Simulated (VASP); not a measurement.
# Ni2Cl (Fd-3m) in VASP: a series of runs, part 2 of 2

VASP 6.6.1.

## (5) Single point, PBE

Input file INCAR:

```
SYSTEM = Ni2Cl
  PREC = Accurate
  ENCUT = 600
  EDIFF = 1E-6
  ISMEAR = -1
  SIGMA = 0.1
  LREAL = .False.
  LASPH = .True.
  NELM = 120
  ALGO = Normal
  ISIF = 2
  LWAVE = .False.
  LCHARG = .True.
  GGA = PE
  LELF = .True.
  LVHAR = .True.
  NBANDS = 36
  ISYM = 0
  GGA_COMPAT = .False.
```

Input file KPOINTS:

```
regular mesh
0
Gamma
  4 4 4
  0 0 0
```

Input file POSCAR:

```
Ni2Cl
1.0
    0.0000000000      3.5954340000      3.5954340000
    3.5954340000      0.0000000000      3.5954340000
    3.5954340000      3.5954340000      0.0000000000
Ni Cl
4 2
Direct
    0.6250000000      0.6250000000      0.6250000000
    0.1250000000      0.6250000000      0.6250000000
    0.6250000000      0.6250000000      0.1250000000
    0.6250000000      0.1250000000      0.6250000000
    0.0000000000      0.0000000000      0.0000000000
    0.2500000000      0.2500000000      0.2500000000
```

Potentials or basis: VASP PAW PBE potentials, release 64 (Ni, Cl).

On the command line:

```
cat potpaw_PBE.64/Ni/POTCAR potpaw_PBE.64/Cl/POTCAR > POTCAR
mpirun -np 1 vasp_std > vasp.out
```

OUTCAR:

```text
SYSTEM = Ni2Cl
   PREC = Accurate
   ENCUT = 600
   EDIFF = 1E-6
   ISMEAR = -1
   LREAL = .False.
   LASPH = .True.
   NELM = 120
   ISIF = 2
   GGA = PE
   ISYM = 0

 ion  position               nearest neighbor table
   1  0.625  0.625  0.625-   2 2.54   3 2.54   4 2.54   3 2.54   4 2.54   2 2.54
   2  0.125  0.625  0.625-   1 2.54   3 2.54   4 2.54   1 2.54   3 2.54   4 2.54
   3  0.625  0.625  0.125-   1 2.54   1 2.54   2 2.54   4 2.54   4 2.54   2 2.54
   4  0.625  0.125  0.625-   1 2.54   3 2.54   1 2.54   2 2.54   3 2.54   2 2.54
   5  0.000  0.000  0.000-
   6  0.250  0.250  0.250-

IMPORTANT INFORMATION: All symmetrisations will be switched off!
NOSYMM: (Re-)initialisation of all symmetry stuff for point group C_1.

----------------------------------------------------------------------------------------

                                     Primitive cell

  volume of cell :      92.9574

  direct lattice vectors                    reciprocal lattice vectors
     0.000000000  3.595434000  3.595434000    -0.139065270  0.139065270  0.139065270
     3.595434000  0.000000000  3.595434000     0.139065270 -0.139065270  0.139065270
     3.595434000  3.595434000  0.000000000     0.139065270  0.139065270 -0.139065270

  length of vectors
     5.084711525  5.084711525  5.084711525     0.240868113  0.240868113  0.240868113

  position of ions in fractional coordinates (direct lattice)
     0.625000000  0.625000000  0.625000000
     0.125000000  0.625000000  0.625000000
     0.625000000  0.625000000  0.125000000
     0.625000000  0.125000000  0.625000000
     0.000000000  0.000000000  0.000000000
     0.250000000  0.250000000  0.250000000

  ion indices of the primitive-cell ions
   primitive index   ion index
                 1           1
                 2           2
                 3           3
                 4           4
                 5           5
[... 91 lines left out ...]
   IMIX   =      4    mixing-type and parameters
     AMIX     =   0.40;   BMIX     =  1.00
     AMIX_MAG =   1.60;   BMIX_MAG =  1.00
  volume/ion in A,a.u.               =      15.49       104.55
  Fermi-wavevector in a.u.,A,eV,Ry     =   1.365981  2.581330 25.387179  1.865905
  Thomas-Fermi vector in A             =   2.492162
   LORBIT       =      0    0 simple, 1 ext, 2 COOP (PROOUT), +10 PAW based schemes
   GGA     = PE    functional components
   LHFCALC =     F    Hartree Fock is set to
   AEXX    =    0.0000 exact exchange contribution
   IVDW    =     0    specifies the selected vdW correction
   LEPSILON=     F    determine dielectric tensor
   LRPA    =     F    only Hartree local field effects (RPA)
 non-spin polarized calculation
  energy-cutoff  :      600.00
  volume of cell :       92.96
 maximum number of plane-waves:      3138
 NGX is ok and might be reduce to    42

 number of electron      54.0000021 magnetization

 Free energy of the ion-electron system (eV)
  ---------------------------------------------------
  ext. energy  EPLUGINS =         0.00000000
  ---------------------------------------------------
  free energy    TOTEN  =       -21.39941190 eV

  energy without entropy =      -20.92325798  energy(sigma->0) =      -21.16133494

 E-fermi :   5.8658     XC(G=0): -11.1419

 val. band max:        5.8171155702   @ k =   0.2500   0.0000   0.0000
 cond. band min:       5.9289851293   @ k =   0.2500   0.5000   0.0000
 fundamental gap:      0.1118695591
 Fermi energy:         5.8657587718

 k-point     1 :       0.0000    0.0000    0.0000
  band No.  band energies     occupation
      1     -10.3482      2.00000
      2      -8.9037      2.00000
      3       0.9010      2.00000
      4       0.9290      2.00000
      5       0.9290      2.00000
      6       0.9290      2.00000
[... 925 lines left out ...]
     35      12.1677      0.00000
     36      13.7011      0.00000

 [... further k-points ...]

------------------------ aborting loop because EDIFF is reached ----------------------------------------

  FORCE on cell =-STRESS in cart. coord.  units (eV):
  Direction    XX          YY          ZZ          XY          YZ          ZX
  --------------------------------------------------------------------------------------
  -------------------------------------------------------------------------------------
  Total       -3.2258545     -3.2256263     -3.2258485     -0.0019191      0.0003340      0.0011559
  in kB      -55.5995655    -55.5956321    -55.5994620     -0.0330774      0.0057562      0.0199234
  external PRESSURE =     -55.5982199 kB  Pullay stress =       0.0000000 kB

 VOLUME and BASIS-vectors are now :
 -----------------------------------------------------------------------------
  energy-cutoff  :      600.00
  volume of cell :       92.96
      direct lattice vectors                 reciprocal lattice vectors
     0.000000000  3.595434000  3.595434000    -0.139065270  0.139065270  0.139065270
     3.595434000  0.000000000  3.595434000     0.139065270 -0.139065270  0.139065270
     3.595434000  3.595434000  0.000000000     0.139065270  0.139065270 -0.139065270

 POSITION                                       TOTAL-FORCE (eV/Angst)
 -----------------------------------------------------------------------------------
      4.49429      4.49429      4.49429        -0.000002     -0.000001     -0.000000
      4.49429      2.69658      2.69658        -0.000001     -0.000002      0.000001
      2.69658      2.69658      4.49429        -0.000002      0.000001     -0.000001
      2.69658      4.49429      2.69658        -0.000001     -0.000000     -0.000001
      0.00000      0.00000      0.00000        -0.000033      0.000035      0.000007
      1.79772      1.79772      1.79772         0.000040     -0.000034     -0.000006
 -----------------------------------------------------------------------------------
    total drift:                                0.000011      0.000000      0.000007

  FREE ENERGIE OF THE ION-ELECTRON SYSTEM (eV)
  ---------------------------------------------------
  free  energy   TOTEN  =       -21.3994118993 eV

  energy  without entropy=      -20.9232579773  energy(sigma->0) =      -21.16133494
```

OSZICAR:

```text
N       E                     dE             d eps       ncg     rms          rms(c)
DAV:   1     0.432705455319E+03    0.43271E+03   -0.26655E+04  2592   0.202E+03
DAV:   2     0.258690558529E+02   -0.40684E+03   -0.39235E+03  2596   0.403E+02
DAV:   3    -0.209173343442E+02   -0.46786E+02   -0.43316E+02  3000   0.142E+02
DAV:   4    -0.239366264126E+02   -0.30193E+01   -0.29554E+01  2864   0.342E+01
DAV:   5    -0.240134003976E+02   -0.76774E-01   -0.76700E-01  3100   0.540E+00    0.214E+01
DAV:   6    -0.306060385536E+02   -0.65926E+01   -0.59559E+01  3196   0.906E+01    0.298E+01
DAV:   7    -0.213358388067E+02    0.92702E+01   -0.45942E+01  3176   0.711E+01    0.486E+00
DAV:   8    -0.214346083807E+02   -0.98770E-01   -0.21374E+00  2636   0.799E+00    0.384E+00
DAV:   9    -0.214537831006E+02   -0.19175E-01   -0.25766E-01  3888   0.657E+00    0.447E+00
DAV:  10    -0.214051885773E+02    0.48595E-01   -0.41123E-01  3380   0.710E+00    0.139E+00
DAV:  11    -0.214227564530E+02   -0.17568E-01   -0.11397E-01  3236   0.456E+00    0.249E+00
DAV:  12    -0.213995741938E+02    0.23182E-01   -0.64823E-02  3036   0.416E+00    0.379E-01
DAV:  13    -0.214023009091E+02   -0.27267E-02   -0.14064E-02  3636   0.160E+00    0.933E-01
DAV:  14    -0.213994085455E+02    0.28924E-02   -0.92344E-03  3292   0.144E+00    0.101E-01
DAV:  15    -0.213994138417E+02   -0.52962E-05   -0.37021E-04  2852   0.167E-01    0.359E-02
DAV:  16    -0.213994119978E+02    0.18439E-05   -0.35113E-05  3488   0.719E-02    0.117E-02
DAV:  17    -0.213994118993E+02    0.98515E-07   -0.47803E-06  2164   0.304E-02
   1 F= -.21399412E+02 E0= -.21161335E+02  d E =-.476154E+00
```

Run time: 6.8 min. Hardware: 1 thread of Intel Xeon 8259CL, shared host; peak memory 0.32 GiB.

Results:

```yaml
Free_energy: -21.3994 eV
Pressure: -5.6 GPa
Band_gap_on_the_k_mesh: zero (bands 27 and 28 overlap by 0.56 eV)
```

Caveat: the k points lie up to 0.38 Å⁻¹ apart, too coarse for converged energies and pressures of a metal; the run has no spin polarisation. With open d or f shells a metallic result of PBE can be an artefact of self-interaction; +U or a hybrid may open a gap.

## (6) Overview

| level | smearing | gap on the mesh (eV) | pressure (GPa) |
| --- | --- | --- | --- |
| PBE | fermi-dirac 0.1 eV | none | -5.6 |
| PBEsol | fermi-dirac 0.1 eV | none | -11.1 |
| PBE | tetrahedron | none | -6.1 |

Alike in all rows: task single point; potentials or basis VASP PAW PBE potentials, release 64 (Ni, Cl); no spin polarisation; cell as given; k mesh 4 × 4 × 4; cutoff (eV) 600.

Caveats: all runs use coarse meshes; the run has no spin polarisation; the PAW data sets were made with another functional, which shifts forces and pressure a little (at least some runs); tetrahedron occupations give inexact forces and stress in metals (at least some runs).

Total energies depend on the potentials used, so only differences within one code and one set of settings carry meaning.

The gap in the log of VASP goes by the Fermi energy; the results here count the filled bands.